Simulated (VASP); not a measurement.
# Sc (I4/mmm) in VASP: notebook

Sc is run at these levels: PBEsol; tasks: single point.

All numbers are computed with VASP 6.6.1; they aren't measurements. Logs are shortened: lines on timing, memory, paths and dates and some standing lists are left out, and cuts for length are marked.

## 1. The cell of the first run

The structure is tetragonal, space group I4/mmm (No. 139). Conventional cell: a = 2.729 Å, b = 2.729 Å, c = 4.541 Å, α = 90.00°, β = 90.00°, γ = 90.00°. Within 3.6 Å of Sc (site symmetry 4/mmm) lie 12 Sc at 2.73 to 2.98 Å.

## 2. Single point, PBEsol (strain -0.1500 x Voigt [1, 1, 0, 0, 0, 0])

INCAR

```
PREC = Accurate
ENCUT = 520
EDIFF = 1E-7
ISMEAR = 0
SIGMA = 0.15
LREAL = False
LASPH = True
NELM = 100
ALGO = Fast
ISIF = 2
LWAVE = False
LCHARG = True
GGA = PS
LELF = True
LVHAR = True
NBANDS = 12
```

KPOINTS

```
Automatic mesh
0
Gamma
  18 18 18
```

POSCAR

```
Sc
1.0
    0.0000000000      1.9299250000      2.2705000000
    1.9299250000      0.0000000000      2.2705000000
    1.9299250000      1.9299250000      0.0000000000
Sc
1
Direct
    0.0000000000      0.0000000000      0.0000000000
```

Potentials or basis: VASP PAW PBE potentials, release 64 (Sc_sv).

Launch:

```bash
$ cat potpaw_PBE.64/Sc_sv/POTCAR > POTCAR
$ mpirun -np 1 vasp_std > vasp.out
```

OUTCAR:

```text
PREC = Accurate
   ENCUT = 520
   EDIFF = 1E-7
   ISMEAR = 0
   LREAL = False
   LASPH = True
   NELM = 100
   ISIF = 2
   GGA = PS

 ion  position               nearest neighbor table
   1  0.000  0.000  0.000-

  LATTYP: Found a body centered tetragonal cell.
 ALAT       =     2.7293261094
 C/A-ratio  =     1.6637806616

  Lattice vectors:

 A1 = (  -1.9299250000,   0.0000000000,   2.2705000000)
 A2 = (   1.9299250000,   0.0000000000,   2.2705000000)
 A3 = (   0.0000000000,   1.9299250000,  -2.2705000000)

Analysis of symmetry for initial positions (statically):
=====================================================================
 Subroutine PRICEL returns:
 Original cell was already a primitive cell.

 Routine SETGRP: Setting up the symmetry group for a
 body centered tetragonal supercell.

 Subroutine GETGRP returns: Found 16 space group operations
 (whereof 16 operations were pure point group operations)
 out of a pool of 16 trial point group operations.

The static configuration has the point symmetry D_4h.

Analysis of symmetry for dynamics (positions and initial velocities):
=====================================================================
 Subroutine PRICEL returns:
 Original cell was already a primitive cell.

 Routine SETGRP: Setting up the symmetry group for a
 body centered tetragonal supercell.

 Subroutine GETGRP returns: Found 16 space group operations
 (whereof 16 operations were pure point group operations)
 out of a pool of 16 trial point group operations.

The dynamic configuration has the point symmetry D_4h.

 Subroutine INISYM returns: Found 16 space group operations
 (whereof 16 operations are pure point group operations),
 and found     1 'primitive' translations

----------------------------------------------------------------------------------------

                                     Primitive cell

  volume of cell :      16.9135

  direct lattice vectors                    reciprocal lattice vectors
     0.000000000  1.929925000  2.270500000    -0.259077425  0.259077425  0.220215811
     1.929925000  0.000000000  2.270500000     0.259077425 -0.259077425  0.220215811
     1.929925000  1.929925000  0.000000000     0.259077425  0.259077425 -0.220215811

  length of vectors
     2.979896098  2.979896098  2.729326109     0.427477752  0.427477752  0.427477752

  position of ions in fractional coordinates (direct lattice)
     0.000000000  0.000000000  0.000000000

  ion indices of the primitive-cell ions
   primitive index   ion index
                 1           1

----------------------------------------------------------------------------------------

 KPOINTS: Automatic mesh

Automatic generation of k-mesh.
 Grid dimensions read from file:
 generate k-points for:   18   18   18

 Generating k-lattice:

  Cartesian coordinates                     Fractional coordinates (reciprocal lattice)
    -0.014393190  0.014393190  0.012234212     0.055555556 -0.000000000  0.000000000
     0.014393190 -0.014393190  0.012234212    -0.000000000  0.055555556  0.000000000
     0.014393190  0.014393190 -0.012234212     0.000000000  0.000000000  0.055555556

  Length of vectors
     0.023748764  0.023748764  0.023748764

  Shift w.r.t. Gamma in fractional coordinates (k-lattice)
     0.000000000  0.000000000  0.000000000

 Subroutine IBZKPT returns following result:
 ===========================================

 Found    480 irreducible k-points:

 Following reciprocal coordinates:
            Coordinates               Weight
  0.000000  0.000000  0.000000      1.000000
  0.055556  0.000000  0.000000      8.000000
  0.111111  0.000000  0.000000      8.000000
  0.166667 -0.000000  0.000000      8.000000
  0.222222  0.000000  0.000000      8.000000
  0.277778 -0.000000  0.000000      8.000000
[... 16 lines left out ...]
 -0.277778  0.055556  0.000000      8.000000
 -0.222222  0.055556  0.000000      8.000000
 [... further k-points ...]
   k-points           NKPTS =    480   k-points in BZ     NKDIM =    480   number of bands    NBANDS=     12
   number of dos      NEDOS =    301   number of ions     NIONS =      1
   total plane-waves  NPLWV =  11520
   dimension x,y,z NGX =    24 NGY =   24 NGZ =   20
   dimension x,y,z NGXF=    48 NGYF=   48 NGZF=   40
   ions per type =               1
   NGX,Y,Z   is equivalent  to a cutoff of  13.39, 13.39, 12.18 a.u.
   NGXF,Y,Z  is equivalent  to a cutoff of  26.78, 26.78, 24.36 a.u.
 SYSTEM =  unknown system
   PREC   = accura    normal or accurate (medium, high low for compatibility)
   ISTART =      0    job   : 0-new  1-cont  2-samecut
   ICHARG =      2    charge: 1-file 2-atom 10-const
   ISPIN  =      1    spin polarized calculation?
   LNONCOLLINEAR =      F non collinear calculations
   LSORBIT =      F    spin-orbit coupling
   LASPH  =      T    aspherical Exc in radial PAW
   ENCUT  =  520.0 eV  38.22 Ry    6.18 a.u.   5.54  5.54  5.07*2*pi/ulx,y,z
   NELM   =    100;   NELMIN=  2; NELMDL= -5     # of ELM steps
   EDIFF  = 0.1E-06   stopping-criterion for ELM
   LREAL  =      F    real-space projection
   EDIFFG = 0.1E-05   stopping-criterion for IOM
   NSW    =      0    number of steps for IOM
   IBRION =     -1    ionic relax: 0-MD 1-quasi-New 2-CG
   NFREE  =      0    steps in history (QN), initial steepest desc. (CG)
   ISIF   =      2    stress and relaxation
   ISYM   =      2    0-nonsym 1-usesym 2-fastsym
   POTIM  = 0.5000    time-step for ionic-motion
   TEBEG  =    0.0;   TEEND  =   0.0 temperature during run
   PSTRESS=    0.0 pullay stress
   NELECT =      11.0000    total number of electrons
   NUPDOWN=      -1.0000    fix difference up-down
   EMIN   =  10.00;   EMAX   =-10.00  energy-range for DOS
   EFERMI =   0.00;   METHOD = LEGACY
   ISMEAR =     0;   SIGMA  =   0.15  broadening in eV -4-tet -1-fermi 0-gaus
   EFERMI_NEDOS =   21; number of points for ismear=-14 and -15
   IALGO  =     68    algorithm
   IMIX   =      4    mixing-type and parameters
     AMIX     =   0.40;   BMIX     =  1.00
     AMIX_MAG =   1.60;   BMIX_MAG =  1.00
  volume/ion in A,a.u.               =      16.91       114.14
  Fermi-wavevector in a.u.,A,eV,Ry     =   1.418388  2.680364 27.372520  2.011823
  Thomas-Fermi vector in A             =   2.539518
   LORBIT       =      0    0 simple, 1 ext, 2 COOP (PROOUT), +10 PAW based schemes
   GGA     = PS    functional components
   LHFCALC =     F    Hartree Fock is set to
   AEXX    =    0.0000 exact exchange contribution
   IVDW    =     0    specifies the selected vdW correction
   LEPSILON=     F    determine dielectric tensor
   LRPA    =     F    only Hartree local field effects (RPA)
 non-spin polarized calculation
 RMM-DIIS sequential band-by-band and
 Gauss-broadening in eV      SIGMA  =   0.15
  energy-cutoff  :      520.00
  volume of cell :       16.91
 maximum number of plane-waves:       473
 NGX is ok and might be reduce to    24

 number of electron      11.0000000 magnetization

 Free energy of the ion-electron system (eV)
  ---------------------------------------------------
  ext. energy  EPLUGINS =         0.00000000
  ---------------------------------------------------
  free energy    TOTEN  =        -6.03156841 eV

  energy without entropy =       -6.01780110  energy(sigma->0) =       -6.02468475

 E-fermi :   6.1025     XC(G=0): -11.6472

 val. band max:        6.1013280109   @ k =   0.2778   0.0000   0.2778
 cond. band min:       6.1091574459   @ k =  -0.3333   0.3889   0.0556
 fundamental gap:      0.0078294350
 Fermi energy:         6.1024604591

 k-point     1 :       0.0000    0.0000    0.0000
  band No.  band energies     occupation
      1     -42.3193      2.00000
      2     -20.3778      2.00000
      3     -20.3193      2.00000
      4     -20.3193      2.00000
      5       0.5275      2.00000
      6       7.1375      0.00000
      7       8.8396      0.00000
      8       8.8396      0.00000
      9       9.0802      0.00000
     10      11.2849      0.00000
     11      21.3316      0.00000
     12      23.0632      0.00000

 k-point     2 :       0.0556    0.0000    0.0000
  band No.  band energies     occupation
      1     -42.3107      2.00000
      2     -20.3965      2.00000
      3     -20.3544      2.00000
      4     -20.3202      2.00000
      5       0.6430      2.00000
      6       7.1701      0.00000
      7       8.7367      0.00000
      8       8.8859      0.00000
      9       9.0854      0.00000
     10      11.2207      0.00000
     11      21.4904      0.00000
     12      23.0950      0.00000

 k-point     3 :       0.1111    0.0000    0.0000
  band No.  band energies     occupation
      1     -42.2857      2.00000
      2     -20.5081      2.00000
      3     -20.3955      2.00000
      4     -20.3226      2.00000
      5       0.9777      2.00000
      6       7.2397      0.00000
      7       8.4356      0.00000
      8       9.0144      0.00000
      9       9.1644      0.00000
     10      11.0496      0.00000
     11      21.8848      0.00000
     12      22.9674      0.00000

 k-point     4 :       0.1667   -0.0000    0.0000
  band No.  band energies     occupation
      1     -42.2473      2.00000
      2     -20.7012      2.00000
      3     -20.4324      2.00000
      4     -20.3263      2.00000
      5       1.4958      2.00000
      6       7.2684      0.00000
      7       8.0462      0.00000
      8       9.1871      0.00000
      9       9.3855      0.00000
     10      10.8370      0.00000
     11      22.2091      0.00000
     12      22.2903      0.00000

 k-point     5 :       0.2222    0.0000    0.0000
  band No.  band energies     occupation
      1     -42.1997      2.00000
      2     -20.9344      2.00000
      3     -20.4751      2.00000
      4     -20.3308      2.00000
      5       2.1349      2.00000
      6       7.1664      0.00000
      7       7.7320      0.00000
      8       9.3167      0.00000
      9       9.7849      0.00000
     10      10.6983      0.00000
     11      21.0936      0.00000
     12      22.3280      0.00000
[... 228 lines left out ...]
      1     -42.0415      2.00000
      2     -21.6468      2.00000
      3     -20.6225      2.00000
      4     -20.3382      2.00000
      5       3.8708      2.00000
      6       7.1061      0.00000
      7       7.3563      0.00000
      8       8.9253      0.00000
      9      11.2299      0.00000
     10      12.0460      0.00000
     11      17.5258      0.00000
     12      20.1232      0.00000

 k-point    22 :      -0.3333    0.0556    0.0000
  band No.  band energies     occupation
      1     -42.0738      2.00000
      2     -21.5122      2.00000
      3     -20.5895      2.00000
      4     -20.3299      2.00000
      5       3.6403      2.00000
      6       6.8181      0.00000
      7       7.4731      0.00000
      8       9.0715      0.00000
      9      10.9088      0.00000
     10      11.5502      0.00000
     11      18.3770      0.00000
     12      20.7382      0.00000

 k-point    23 :      -0.2778    0.0556    0.0000
  band No.  band energies     occupation
      1     -42.1175      2.00000
      2     -21.3215      2.00000
      3     -20.5473      2.00000
      4     -20.3224      2.00000
      5       3.1692      2.00000
      6       6.7673      0.00000
      7       7.6048      0.00000
      8       9.2556      0.00000
      9      10.5842      0.00000
     10      10.9159      0.00000
     11      19.4140      0.00000
     12      21.4898      0.00000

 k-point    24 :      -0.2222    0.0556    0.0000
  band No.  band energies     occupation
      1     -42.1672      2.00000
      2     -21.0949      2.00000
      3     -20.5011      2.00000
      4     -20.3166      2.00000
      5       2.5276      2.00000
      6       6.9940      0.00000
      7       7.7010      0.00000
      8       9.3699      0.00000
      9      10.2803      0.00000
     10      10.3963      0.00000
     11      20.5752      0.00000
     12      22.1263      0.00000

 [... further k-points ...]

------------------------ aborting loop because EDIFF is reached ----------------------------------------

  FORCE on cell =-STRESS in cart. coord.  units (eV):
  Direction    XX          YY          ZZ          XY          YZ          ZX
  --------------------------------------------------------------------------------------
  -------------------------------------------------------------------------------------
  Total        3.3336230      3.3336230      2.7004684      0.0000000      0.0000000      0.0000000
  in kB      315.7873264    315.7873264    255.8098770      0.0000000      0.0000000      0.0000000
  external PRESSURE =     295.7948433 kB  Pullay stress =       0.0000000 kB

 VOLUME and BASIS-vectors are now :
 -----------------------------------------------------------------------------
  energy-cutoff  :      520.00
  volume of cell :       16.91
      direct lattice vectors                 reciprocal lattice vectors
     0.000000000  1.929925000  2.270500000    -0.259077425  0.259077425  0.220215811
     1.929925000  0.000000000  2.270500000     0.259077425 -0.259077425  0.220215811
     1.929925000  1.929925000  0.000000000     0.259077425  0.259077425 -0.220215811

 POSITION                                       TOTAL-FORCE (eV/Angst)
 -----------------------------------------------------------------------------------
      0.00000      0.00000      0.00000         0.000000      0.000000      0.000000
 -----------------------------------------------------------------------------------
    total drift:                                0.000000      0.000000     -0.000000

  FREE ENERGIE OF THE ION-ELECTRON SYSTEM (eV)
  ---------------------------------------------------
  free  energy   TOTEN  =        -6.0315684061 eV

  energy  without entropy=       -6.0178011025  energy(sigma->0) =       -6.02468475
```

Wall time 47 s (1 thread of Intel Xeon 6975P-C (Granite Rapids), shared host); peak memory 0.2 GiB.

Results:

```yaml
Free_energy: -6.0316 eV
Pressure: 29.6 GPa
Band_gap_on_the_k_mesh: zero (an odd number of electrons rules out a gap without spin polarisation)
```

Stress tensor (GPa, compression positive):
```
31.58  0.00  0.00
 0.00 31.58  0.00
 0.00  0.00 25.58
```

Caveat: the cell differs from its parent crystal (strain -0.1500 x Voigt [1, 1, 0, 0, 0, 0]); the stress differs along the axes, from 26 to 32 GPa; the PAW data sets were made with another functional, which shifts forces and pressure a little.

## 3. Single point, PBEsol (strain +0.0750 x Voigt [1, 1, 0, 0, 0, 0])

INCAR

```
SYSTEM = Sc
PREC = Accurate
ENCUT = 520
EDIFF = 1E-7
ISMEAR = 0
SIGMA = 0.15
LREAL = .False.
LASPH = .True.
NELM = 80
ALGO = Fast
ISIF = 2
LWAVE = .False.
LCHARG = .False.
GGA = PS
NBANDS = 12
```

KPOINTS

```
regular mesh
0
Gamma
  18 18 18
  0 0 0
```

POSCAR

```
Sc
1.0
    0.0000000000      2.4407875000      2.2705000000
    2.4407875000      0.0000000000      2.2705000000
    2.4407875000      2.4407875000      0.0000000000
Sc
1
Direct
    0.0000000000      0.0000000000      0.0000000000
```

Potentials or basis: VASP PAW PBE potentials, release 64 (Sc_sv).

Launch:

```bash
$ cat potpaw_PBE.64/Sc_sv/POTCAR > POTCAR
$ mpirun -np 1 vasp_std > vasp.out
```

OUTCAR:

```text
SYSTEM = Sc
   PREC = Accurate
   ENCUT = 520
   EDIFF = 1E-7
   ISMEAR = 0
   LREAL = .False.
   LASPH = .True.
   NELM = 80
   ISIF = 2
   GGA = PS

 ion  position               nearest neighbor table
   1  0.000  0.000  0.000-

  LATTYP: Found a body centered tetragonal cell.
 ALAT       =     3.4517947854
 C/A-ratio  =     1.3155474999

  Lattice vectors:

 A1 = (   0.0000000000,  -2.4407875000,  -2.2705000000)
 A2 = (   0.0000000000,   2.4407875000,  -2.2705000000)
[... 542 lines left out ...]

 [... further k-points ...]

------------------------ aborting loop because EDIFF is reached ----------------------------------------

  FORCE on cell =-STRESS in cart. coord.  units (eV):
  Direction    XX          YY          ZZ          XY          YZ          ZX
  --------------------------------------------------------------------------------------
  -------------------------------------------------------------------------------------
  Total       -1.0812125     -1.0812125     -0.8220412      0.0000000      0.0000000      0.0000000
  in kB      -64.0339373    -64.0339373    -48.6847261      0.0000000      0.0000000      0.0000000
  external PRESSURE =     -58.9175335 kB  Pullay stress =       0.0000000 kB

 VOLUME and BASIS-vectors are now :
 -----------------------------------------------------------------------------
  energy-cutoff  :      520.00
  volume of cell :       27.05
      direct lattice vectors                 reciprocal lattice vectors
     0.000000000  2.440787500  2.270500000    -0.204851918  0.204851918  0.220215811
     2.440787500  0.000000000  2.270500000     0.204851918 -0.204851918  0.220215811
     2.440787500  2.440787500  0.000000000     0.204851918  0.204851918 -0.220215811

 POSITION                                       TOTAL-FORCE (eV/Angst)
 -----------------------------------------------------------------------------------
      0.00000      0.00000      0.00000         0.000000      0.000000      0.000000
 -----------------------------------------------------------------------------------
    total drift:                               -0.000000     -0.000000     -0.000000

  FREE ENERGIE OF THE ION-ELECTRON SYSTEM (eV)
  ---------------------------------------------------
  free  energy   TOTEN  =        -6.4949293945 eV

  energy  without entropy=       -6.4691498057  energy(sigma->0) =       -6.48203960
```

stdout:

```text
POSCAR found type information on POSCAR Sc
 POSCAR found :  1 types and       1 ions
 scaLAPACK will be used
 -----------------------------------------------------------------------------
|                                                                             |
|                                                                             |
|     You enforced a specific xc type in the INCAR file but a different       |
|     I HOPE YOU KNOW WHAT YOU ARE DOING!                                     |
|                                                                             |
 -----------------------------------------------------------------------------

 LDA part: xc-table for (Slater+PW92), standard interpolation
 POSCAR, INCAR and KPOINTS ok, starting setup
 FFT: planning ... GRIDC
 FFT: planning ... GRID_SOFT
 FFT: planning ... GRID
 WAVECAR not read
 entering main loop
```

It took 2.3 min on 1 thread of Intel Xeon 6975P-C (Granite Rapids), shared host; peak memory 0.27 GiB.

What came out:

* Free energy: -6.4949 eV
* Pressure: -5.9 GPa
* Band gap on the k mesh: zero (an odd number of electrons rules out a gap without spin polarisation)

Stress tensor (GPa, compression positive):
```
-6.40  0.00  0.00
 0.00 -6.40  0.00
 0.00  0.00 -4.87
```

Levels at points of the mesh, in eV from the Fermi level:
```tsv
k point	band 1	band 2	band 3	band 4	band 5	band 6	band 7	band 8	band 9	band 10
(0.00, 0.00, 0.00)	-49.49	-28.03	-28.03	-28.03	-5.01	1.33	1.33	1.72	2.41	2.85
(0.50, 0.00, 0.00)	-49.45	-28.32	-28.09	-28.06	-1.67	0.11	1.12	1.60	3.33	3.55
(0.50, 0.50, 0.00)	-49.43	-28.31	-28.16	-28.16	-1.26	-0.61	2.31	3.43	3.65	3.65
(0.50, 0.00, 0.50)	-49.44	-28.30	-28.15	-28.10	-1.40	-0.45	1.33	3.41	3.49	3.77
```

Caveat: the cell differs from its parent crystal (strain +0.0750 x Voigt [1, 1, 0, 0, 0, 0]); the cell stands under tension; the PAW data sets were made with another functional, which shifts forces and pressure a little.
